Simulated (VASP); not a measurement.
# Ba2SiSb8P4 (a cell with a defect) in VASP: notebook

Runs on Ba2SiSb8P4 (a cell with a defect). Level: PBE. Tasks: single point, molecular dynamics.

All numbers are computed with VASP 6.6.1; they aren't measurements. Logs are shortened: lines on timing, memory, paths and dates and some standing lists are left out, and cuts for length are marked.

## 1. The cell of the first run

The cell holds a defect, 15 atoms: a = 6.055 Å, b = 12.346 Å, c = 6.060 Å, α = 80.16°, β = 74.80°, γ = 100.01°.

## 2. Single point, PBE

Input file INCAR:

```
SYSTEM = Ba2SiSb8P4
PREC = Accurate
ENCUT = 520
EDIFF = 1E-7
ISMEAR = 1
SIGMA = 0.15
LREAL = Auto
LASPH = .True.
NELM = 100
ALGO = Normal
ISIF = 2
LWAVE = .False.
LCHARG = .False.
GGA = PE
NBANDS = 55
```

Input file KPOINTS:

```
Automatic mesh
0
Gamma
  3 2 3
  0 0 0
```

Input file POSCAR:

```
Ba2SiSb8P4
1.0
   -3.6772470000      4.8108370000      0.0219370000
    3.5895390000     -0.0104210000     11.8124430000
    3.6815150000      4.8139740000     -0.0316710000
P Ba Sb Si
4 2 8 1
Direct
    0.2891017138      0.5948646446      0.9588181953
    0.9704393837      0.9227113706      0.2810141645
    0.7105765745      0.4210826169      0.0528663067
    0.0396928430      0.0700704736      0.7030159296
    0.1083974203      0.2491652798      0.1537235621
    0.8594954625      0.7463267026      0.8767448470
    0.1080837068      0.5981202280      0.4012545383
    0.4978059373      0.5950466573      0.5041865119
    0.5128679316      0.9045470496      0.4732799271
    0.3987959737      0.9074326836      0.1262744523
    0.8864639771      0.4124306781      0.5958522501
    0.5176890895      0.4040348562      0.5050441945
    0.4890356387      0.0905706746      0.5371445903
    0.6067271872      0.1042194750      0.8728294897
    0.7994374400      0.9730974542      0.0065192360
```

Potentials or basis: VASP PAW PBE potentials, release 64 (P, Ba_sv, Sb, Si).

Run with:

```console
cat potpaw_PBE.64/P/POTCAR potpaw_PBE.64/Ba_sv/POTCAR potpaw_PBE.64/Sb/POTCAR potpaw_PBE.64/Si/POTCAR > POTCAR
mpirun -np 1 vasp_std > vasp.out
```

OUTCAR:

```text
SYSTEM = Ba2SiSb8P4
   PREC = Accurate
   ENCUT = 520
   EDIFF = 1E-7
   ISMEAR = 1
   LREAL = Auto
   LASPH = .True.
   NELM = 100
   ISIF = 2
   GGA = PE

 ion  position               nearest neighbor table
   1  0.289  0.595  0.959-   7 2.63   8 2.71   6 3.49   6 3.54
   2  0.970  0.923  0.281-  15 2.24  10 2.57   9 2.66   6 3.66   6 3.71
   3  0.711  0.421  0.053-  12 2.64  11 2.72   5 3.58   5 3.72   6 3.85
   4  0.040  0.070  0.703-  15 2.04  13 2.59  14 2.69   5 3.55   6 3.84
   5  0.108  0.249  0.154-   4 3.55   3 3.58   3 3.72  11 3.73  13 3.82  14 3.93  12 3.99  12 4.10
                            14 4.15  13 4.17
   6  0.859  0.746  0.877-  15 3.09   1 3.49   1 3.54   2 3.66   2 3.71   7 3.80   8 3.81   4 3.84
                            10 3.84   3 3.85   8 4.00   9 4.01   9 4.08   7 4.15
   7  0.108  0.598  0.401-  11 2.37   8 2.60   1 2.63   8 3.58  12 3.77   6 3.80   6 4.15
   8  0.498  0.595  0.504-  12 2.38   7 2.60   1 2.71   7 3.58  11 3.61   9 3.78   6 3.81   6 4.00

   9  0.513  0.905  0.473-  10 2.38  13 2.42   2 2.66  15 2.80   8 3.78   6 4.01   6 4.08
  10  0.399  0.907  0.126-  15 2.29   9 2.38  14 2.55   2 2.57  13 3.72  13 3.73   6 3.84
  11  0.886  0.412  0.596-   7 2.37  12 2.43   3 2.72   8 3.61   5 3.73  12 3.74  14 3.78
  12  0.518  0.404  0.505-   8 2.38  11 2.43   3 2.64  11 3.74   7 3.77   5 3.99   5 4.10
  13  0.489  0.091  0.537-  14 2.35   9 2.42   4 2.59  10 3.72  10 3.73   5 3.82   5 4.17
  14  0.607  0.104  0.873-  15 2.31  13 2.35  10 2.55   4 2.69  11 3.78   5 3.93   5 4.15
  15  0.799  0.973  0.007-   4 2.04   2 2.24  10 2.29  14 2.31   9 2.80   6 3.09

  LATTYP: Found a triclinic cell.
 ALAT       =     6.0604373951
 B/A-ratio  =     3.0891440699
 C/A-ratio  =     3.0838759205
 COS(alpha) =     0.0021368737
 COS(beta)  =     0.6205480542
 COS(gamma) =     0.7601604651

  Lattice vectors:

 A1 = (  -3.6815150000,  -4.8139740000,   0.0316710000)
 A2 = ( -10.9525690000,  -9.6175270000, -11.7491010000)
 A3 = (  -0.0962440000, -14.4492060000,  11.8538480000)

Analysis of symmetry for initial positions (statically):
=====================================================================
 Subroutine PRICEL returns:
 Original cell was already a primitive cell.

 Routine SETGRP: Setting up the symmetry group for a
 triclinic supercell.

 Subroutine GETGRP returns: Found  1 space group operations
 (whereof  1 operations were pure point group operations)
 out of a pool of  2 trial point group operations.

The static configuration has the point symmetry C_1 .

Analysis of symmetry for dynamics (positions and initial velocities):
=====================================================================
 Subroutine PRICEL returns:
 Original cell was already a primitive cell.

 Routine SETGRP: Setting up the symmetry group for a
 triclinic supercell.

 Subroutine GETGRP returns: Found  1 space group operations
 (whereof  1 operations were pure point group operations)
 out of a pool of  2 trial point group operations.

The dynamic configuration has the point symmetry C_1 .

 Subroutine INISYM returns: Found  1 space group operations
 (whereof  1 operations are pure point group operations),
 and found     1 'primitive' translations

----------------------------------------------------------------------------------------

                                     Primitive cell

  volume of cell :     419.2437

  direct lattice vectors                    reciprocal lattice vectors
    -3.677247000  4.810837000  0.021937000    -0.135635829  0.104000067  0.041308465
     3.589539000 -0.010421000 11.812443000     0.000615318  0.000085155  0.084469587
     3.681515000  4.813974000 -0.031671000     0.135548775  0.103796472 -0.041098691

  length of vectors
     6.055310014 12.345797198  6.060437395     0.175839362  0.084471871  0.175602620

  position of ions in fractional coordinates (direct lattice)
     0.289101714  0.594864645  0.958818195
     0.970439384  0.922711371  0.281014165
     0.710576575  0.421082617  0.052866307
[... 48 lines left out ...]
  volume/ion in A,a.u.               =      27.95       188.61
  Fermi-wavevector in a.u.,A,eV,Ry     =   0.957956  1.810275 12.485801  0.917681
  Thomas-Fermi vector in A             =   2.087021
   LORBIT       =      0    0 simple, 1 ext, 2 COOP (PROOUT), +10 PAW based schemes
   GGA     = PE    functional components
   LHFCALC =     F    Hartree Fock is set to
   AEXX    =    0.0000 exact exchange contribution
   IVDW    =     0    specifies the selected vdW correction
   LEPSILON=     F    determine dielectric tensor
   LRPA    =     F    only Hartree local field effects (RPA)
 non-spin polarized calculation
 Methfessel and Paxton  Order N= 1 SIGMA  =   0.15
  energy-cutoff  :      520.00
  volume of cell :      419.24
 maximum number of plane-waves:     11312
 NGX is ok and might be reduce to    48
   NGX = 23   NGY = 45   NGZ = 23

 number of electron      83.9999998 magnetization

 Free energy of the ion-electron system (eV)
  ---------------------------------------------------
  ext. energy  EPLUGINS =         0.00000000
  ---------------------------------------------------
  free energy    TOTEN  =       -52.18296160 eV

  energy without entropy =      -52.17715456  energy(sigma->0) =      -52.18102592

 E-fermi :   6.0672     XC(G=0):  -9.3069

 val. band max:        6.0590567885   @ k =  -0.0000   0.5000   0.0000
 cond. band min:       6.1054333469   @ k =   0.0000   0.0000   0.0000
 fundamental gap:      0.0463765584
 Fermi energy:         6.0672111716

 k-point     1 :       0.0000    0.0000    0.0000
  band No.  band energies     occupation
      1     -22.4746      2.00000
      2     -22.1666      2.00000
      3      -8.9126      2.00000
      4      -7.7615      2.00000
      5      -7.6655      2.00000
      6      -7.6188      2.00000
[... 559 lines left out ...]
     53       8.9276     -0.00000
     54       9.0531     -0.00000
 [bands above 54 left out]

------------------------ aborting loop because EDIFF is reached ----------------------------------------

  FORCE on cell =-STRESS in cart. coord.  units (eV):
  Direction    XX          YY          ZZ          XY          YZ          ZX
  --------------------------------------------------------------------------------------
  -------------------------------------------------------------------------------------
  Total       39.3848456     56.9000237     56.9197321     -5.0642498     -1.8116615     -0.4096932
  in kB      150.5127219    217.4485472    217.5238643    -19.3534850     -6.9234270     -1.5656795
  external PRESSURE =     195.1617111 kB  Pullay stress =       0.0000000 kB

 VOLUME and BASIS-vectors are now :
 -----------------------------------------------------------------------------
  energy-cutoff  :      520.00
  volume of cell :      419.24
      direct lattice vectors                 reciprocal lattice vectors
    -3.677247000  4.810837000  0.021937000    -0.135635829  0.104000067  0.041308465
     3.589539000 -0.010421000 11.812443000     0.000615318  0.000085155  0.084469587
     3.681515000  4.813974000 -0.031671000     0.135548775  0.103796472 -0.041098691

 POSITION                                       TOTAL-FORCE (eV/Angst)
 -----------------------------------------------------------------------------------
      4.60210      6.00035      7.00278        -0.030506     -0.180158     -0.118851
      0.77812      6.01180     10.91186         0.821853     -0.753756     -0.131908
     -0.90685      3.66858      4.98793        -0.271981     -0.065997      0.272914
      2.69372      3.57453      0.80631        -2.451425     -0.659493      2.051340
      1.06172      1.25891      2.94076        -0.176494     -0.023367      0.033281
      2.74614      8.34774      8.80703        -0.496614     -0.054158     -0.898373
      3.22675      2.44537      7.05492        -1.399197     -1.834238      6.574480
      2.16156      4.81580      7.02391         1.199075      1.848680      6.278881
      3.10335      4.73626     10.68117         1.444835      5.980124     -5.957763
      2.25568      2.51697     10.72375         1.199821     -7.989467     -5.218362
      0.41433      7.12875      4.87239         0.225566      4.890194     -6.477634
      1.40596      4.91758      4.76800         0.414240     -4.665350     -6.594263
      0.50431      4.93753      1.06358        -1.065066     -6.212537      4.845804
      1.35635      7.11956      1.21675         3.716875      3.521768      7.169708
      0.57724      3.86721     11.51199        -3.130984      6.197755     -1.829253
 -----------------------------------------------------------------------------------
    total drift:                               -0.004440     -0.002022     -0.007795

  FREE ENERGIE OF THE ION-ELECTRON SYSTEM (eV)
  ---------------------------------------------------
  free  energy   TOTEN  =       -52.1829615984 eV

  energy  without entropy=      -52.1771545593  energy(sigma->0) =      -52.18102592
```

It took 4.5 min on 1 thread of AMD EPYC 9R45 (Zen 5), shared host; peak memory 0.55 GiB.

Results:

| Property | Result |
| --- | --- |
| Free energy | -52.1830 eV |
| Pressure | 19.5 GPa |
| Largest force | 9.618 eV/Å |
| Band gap on the k mesh | zero (bands 42 and 43 overlap by 0.02 eV) |

Forces in eV/Å, atoms in the order of the input:
```
P   -0.031 -0.180 -0.119
P    0.822 -0.754 -0.132
P   -0.272 -0.066  0.273
P   -2.451 -0.659  2.051
Ba  -0.176 -0.023  0.033
Ba  -0.497 -0.054 -0.898
Sb  -1.399 -1.834  6.574
Sb   1.199  1.849  6.279
Sb   1.445  5.980 -5.958
Sb   1.200 -7.989 -5.218
Sb   0.226  4.890 -6.478
Sb   0.414 -4.665 -6.594
Sb  -1.065 -6.213  4.846
Sb   3.717  3.522  7.170
Si  -3.131  6.198 -1.829
```

Levels at points of the mesh, in eV from the Fermi level:
```tsv
k point	band 39	band 40	band 41	band 42	band 43	band 44	band 45	band 46
(0.00, 0.00, 0.00)	-0.90	-0.35	-0.13	-0.09	0.04	0.76	1.05	1.62
(0.00, 0.50, 0.00)	-0.84	-0.64	-0.29	-0.01	0.30	1.10	1.42	1.64
```

Caveat: the k points lie up to 0.37 Å⁻¹ apart; spin-orbit coupling is left out, which moves the levels of the heavy elements.

## 3. Single point, PBE

Input file INCAR:

```
ALGO     = Normal         # electronic algorithm
EDIFF    = 1E-6           # SCF threshold, eV
ENCUT    = 520            # plane-wave cutoff, eV
GGA      = PE             # functional
ISIF     = 2              # what is computed and relaxed
ISMEAR   = 1              # smearing method
LASPH    = True           # aspherical terms in the spheres
LCHARG   = False          # write CHGCAR
LREAL    = Auto         
LWAVE    = False          # write WAVECAR
NBANDS   = 55             # bands
NELM     = 100            # most SCF steps
PREC     = Accurate       # precision mode
SIGMA    = 0.15           # smearing width, eV
```

Input file KPOINTS:

```
k-points
0
Gamma
  3 2 3
```

Input file POSCAR:

```
Ba2SiSb8P4
1.0
   -3.6772470000      4.8108370000      0.0219370000
    3.5895390000     -0.0104210000     11.8124430000
    3.6815150000      4.8139740000     -0.0316710000
P Ba Sb Si
4 2 8 1
Direct
    0.2956689909      0.6048303059      0.9506363382
    0.9650853971      0.9158013627      0.2870915027
    0.7205490508      0.4207767933      0.0502532587
    0.0477266664      0.0656765651      0.6892002746
    0.1078177463      0.2482340049      0.1603116767
    0.8504336691      0.7467049382      0.8786423962
    0.1011421064      0.6007076875      0.4014105159
    0.5055288479      0.6011302758      0.5007074181
    0.5207037581      0.9021792424      0.4773311414
    0.3959814550      0.9019806027      0.1204919895
    0.8918896138      0.4105910165      0.5983821714
    0.5136269059      0.3988985730      0.5056073421
    0.4842911036      0.0921348458      0.5358058804
    0.6064986360      0.1093937571      0.8720684644
    0.8158759872      0.9749549247      0.0030736806
```

Potentials or basis: VASP PAW PBE potentials, release 64 (P, Ba_sv, Sb, Si).

Run with:

```console
cat potpaw_PBE.64/P/POTCAR potpaw_PBE.64/Ba_sv/POTCAR potpaw_PBE.64/Sb/POTCAR potpaw_PBE.64/Si/POTCAR > POTCAR
mpirun -np 1 vasp_std > vasp.out
```

Run time: 4.1 min. Hardware: 1 thread of AMD EPYC 9R45 (Zen 5), shared host; peak memory 0.55 GiB.

The run converged. Its results:

```yaml
Free_energy: -55.5279 eV
Pressure: 15.7 GPa
Largest_force: 7.375 eV/Å
Band_gap_on_the_k_mesh: zero (bands 42 and 43 overlap by 0.03 eV)
```

Forces in eV/Å, atoms in the order of the input:
```
P    0.091 -0.236  0.010
P    0.364 -0.587  0.092
P   -0.173  0.118  0.217
P   -1.977 -1.001  1.857
Ba  -0.203 -0.052  0.071
Ba  -0.582 -0.017 -0.964
Sb  -1.442 -1.301  5.810
Sb   0.720  1.244  3.791
Sb   1.154  3.953 -4.795
Sb   0.171 -5.046 -3.479
Sb   0.327  3.890 -5.839
Sb   0.709 -3.754 -4.130
Sb  -1.642 -5.541  3.750
Sb   3.541  4.216  4.908
Si  -1.057  4.114 -1.300
```

Stress tensor (GPa, compression positive):
```
12.65 -1.52 -0.20
-1.52 17.14 -0.08
-0.20 -0.08 17.27
```

Levels at points of the mesh, in eV from the Fermi level:
```
           k point  band 40  band 41  band 42  band 43  band 44  band 45
(0.00, 0.00, 0.00)    -0.41    -0.13    -0.07     0.01     0.64     1.07
(0.00, 0.50, 0.00)    -0.74    -0.33     0.01     0.39     1.15     1.37
```

Caveat: the k points lie up to 0.37 Å⁻¹ apart; spin-orbit coupling is left out, which moves the levels of the heavy elements.

## 4. Single point, PBE

Input file INCAR:

```
PREC     = Accurate       # precision mode
ENCUT    = 520            # plane-wave cutoff, eV
EDIFF    = 1E-6           # SCF threshold, eV
ISMEAR   = 1              # smearing method
SIGMA    = 0.15           # smearing width, eV
LREAL    = Auto         
LASPH    = True           # aspherical terms in the spheres
NELM     = 100            # most SCF steps
ALGO     = Normal         # electronic algorithm
ISIF     = 2              # what is computed and relaxed
LWAVE    = False          # write WAVECAR
LCHARG   = True           # write CHGCAR
GGA      = PE             # functional
LELF     = True           # ELF
LVHAR    = True         
NBANDS   = 55             # bands
```

Input file KPOINTS:

```
Automatic mesh
0
Gamma
  3 2 3
```

Input file POSCAR:

```
Ba2SiSb8P4
1.0
   -3.6772470000      4.8108370000      0.0219370000
    3.5895390000     -0.0104210000     11.8124430000
    3.6815150000      4.8139740000     -0.0316710000
P Ba Sb Si
4 2 8 1
Direct
    0.3009335884      0.6133883202      0.9434229761
    0.9591895681      0.9099376725      0.2922115484
    0.7296222671      0.4207515122      0.0477717273
    0.0575990911      0.0637902868      0.6719294537
    0.1073829568      0.2474499662      0.1658703961
    0.8427564813      0.7468126780      0.8801660484
    0.0960709990      0.6043903796      0.3998427153
    0.5127258376      0.6073407225      0.4979423793
    0.5275883536      0.8989276931      0.4831499201
    0.3914504324      0.8964153596      0.1144450137
    0.8969159104      0.4075392896      0.6026103837
    0.5081613792      0.3934134549      0.5057165237
    0.4796371290      0.0944314175      0.5317968113
    0.6067521470      0.1151018345      0.8735493373
    0.8369055832      0.9750391347      0.0044646144
```

Run with:

```console
cat potpaw_PBE.64/P/POTCAR potpaw_PBE.64/Ba_sv/POTCAR potpaw_PBE.64/Sb/POTCAR potpaw_PBE.64/Si/POTCAR > POTCAR
mpirun -np 1 vasp_std > vasp.out
```

Wall time 4 min (1 thread of AMD EPYC 9R45 (Zen 5), shared host); peak memory 0.55 GiB.

It converged, with:

| Item | Value |
| --- | --- |
| Free energy | -58.4080 eV |
| Pressure | 12.0 GPa |
| Largest force | 5.899 eV/Å |
| Band gap on the k mesh | 0.04 eV |

Forces in eV/Å, atoms in the order of the input:
```
P    0.184 -0.285  0.067
P   -0.091  0.187  0.082
P   -0.092  0.265  0.271
P   -0.592 -1.166  0.982
Ba  -0.227 -0.099  0.129
Ba  -0.680  0.013 -1.067
Sb  -1.195 -0.974  4.461
Sb   0.425  0.811  1.990
Sb   1.226  2.189 -3.648
Sb  -0.584 -2.610 -1.930
Sb   0.281  2.875 -4.579
Sb   0.706 -2.772 -2.379
Sb  -2.243 -4.062  2.835
Sb   3.023  4.127  2.937
Si  -0.142  1.501 -0.150
```

Stress tensor (GPa, compression positive):
```
10.27 -1.45  0.09
-1.45 12.99  0.22
 0.09  0.22 12.78
```

Levels at points of the mesh, in eV from the valence-band top:
| k point | band 40 | band 41 | band 42 | band 43 | band 44 | band 45 |
| --- | --- | --- | --- | --- | --- | --- |
| (0.00, 0.00, 0.00) | -0.49 | -0.16 | -0.13 | 0.05 | 0.49 | 1.09 |
| (0.00, 0.50, 0.00) | -0.78 | -0.36 | 0.00 | 0.46 | 1.14 | 1.40 |

Caveat: spin-orbit coupling is left out, which moves the levels of the heavy elements.

## 5. Molecular dynamics, PBE

Input file INCAR:

```
ALGO = Normal
ANDERSEN_PROB = 0.0
EDIFF = 1E-5
ENCUT = 520
GGA = PE
IBRION = 0
ISIF = 2
ISMEAR = 1
ISYM = 0
LASPH = T
LCHARG = T
LREAL = Auto
LWAVE = F
MDALGO = 1
NBANDS = 55
NELM = 100
NELMIN = 4
NSW = 20
POTIM = 1.0
PREC = Accurate
RANDOM_SEED = 798777 0 0
SIGMA = 0.15
TEBEG = 2000.0
TEEND = 2000.0
```

Input file KPOINTS:

```
k-points
0
Gamma
  3 2 3
```

Input file POSCAR:

```
Ba2SiSb8P4
1.0
   -3.6772470000      4.8108370000      0.0219370000
    3.5895390000     -0.0104210000     11.8124430000
    3.6815150000      4.8139740000     -0.0316710000
P Ba Sb Si
4 2 8 1
Direct
    0.2822870000      0.5847380000      0.9666860000
    0.9729220000      0.9294300000      0.2756490000
    0.7012050000      0.4217560000      0.0546940000
    0.0368880000      0.0770390000      0.7095220000
    0.1090470000      0.2501030000      0.1470510000
    0.8686330000      0.7456940000      0.8747330000
    0.1159960000      0.5975920000      0.3986880000
    0.4911780000      0.5909570000      0.5080250000
    0.5056740000      0.9050380000      0.4732060000
    0.3972460000      0.9112740000      0.1303160000
    0.8818420000      0.4122350000      0.5963070000
    0.5187150000      0.4070830000      0.5038960000
    0.4926820000      0.0905310000      0.5347700000
    0.6075420000      0.1012820000      0.8758050000
    0.7983770000      0.9687160000      0.0147180000
```

Run with:

```console
cat potpaw_PBE.64/P/POTCAR potpaw_PBE.64/Ba_sv/POTCAR potpaw_PBE.64/Sb/POTCAR potpaw_PBE.64/Si/POTCAR > POTCAR
mpirun -np 1 vasp_std > vasp.out
```

Run time: 22 min. Hardware: 1 thread of AMD EPYC 9R45 (Zen 5), shared host; peak memory 0.84 GiB.

Step by step:
```tsv
step	potential energy change (eV)	largest force (eV/Å)	pressure (GPa)	volume (Å³)	temperature (K)
1	0.0000	11.0007	21.08	419.24	1947
2	0.1449	11.1881	21.19	419.24	1867
3	0.2242	11.2944	21.23	419.24	1823
4	0.2348	11.3256	21.22	419.24	1817
5	0.1751	11.2725	21.13	419.24	1850
6	0.0455	11.1405	20.98	419.24	1922
7	-0.1519	10.9416	20.77	419.24	2031
8	-0.4130	10.6658	20.49	419.24	2175
9	-0.7320	10.3273	20.16	419.24	2351
10	-1.1019	9.9349	19.78	419.24	2555
11	-1.5145	9.5065	19.35	419.24	2783
12	-1.9611	9.0353	18.88	419.24	3029
13	-2.4326	8.6984	18.38	419.24	3290
14	-2.9202	8.3945	17.86	419.24	3559
15	-3.4159	8.0792	17.31	419.24	3833
16	-3.9127	7.7425	16.75	419.24	4107
17	-4.4045	7.3940	16.19	419.24	4379
18	-4.8866	7.0353	15.62	419.24	4645
19	-5.3557	6.6781	15.04	419.24	4904
20	-5.8098	6.3228	14.46	419.24	5155
```

Caveat: the k points lie up to 0.37 Å⁻¹ apart; spin-orbit coupling is left out, which moves the levels of the heavy elements.

## 6. The runs side by side

```tsv
task	cell	gap on the mesh (eV)	pressure (GPa)	largest force (eV/Å)
single point	as given, atomic positions A	none	19.5	9.62
single point	as given, atomic positions B	none	15.7	7.38
single point	as given, atomic positions C	0.04	12.0	5.90
molecular dynamics	as given, atomic positions D	-	-	-
```

Alike in all rows: level PBE; potentials or basis VASP PAW PBE potentials, release 64 (P, Ba_sv, Sb, Si); no spin polarisation; k mesh 3 × 2 × 3; cutoff (eV) 520; smearing methfessel-paxton 0.15 eV.

Caveats: some runs use coarse meshes; spin-orbit coupling is left out, which moves the levels of the heavy elements.

Total energies depend on the potentials used, so only differences within one code and one set of settings carry meaning.

The gap in the log of VASP goes by the Fermi energy; the results here count the filled bands.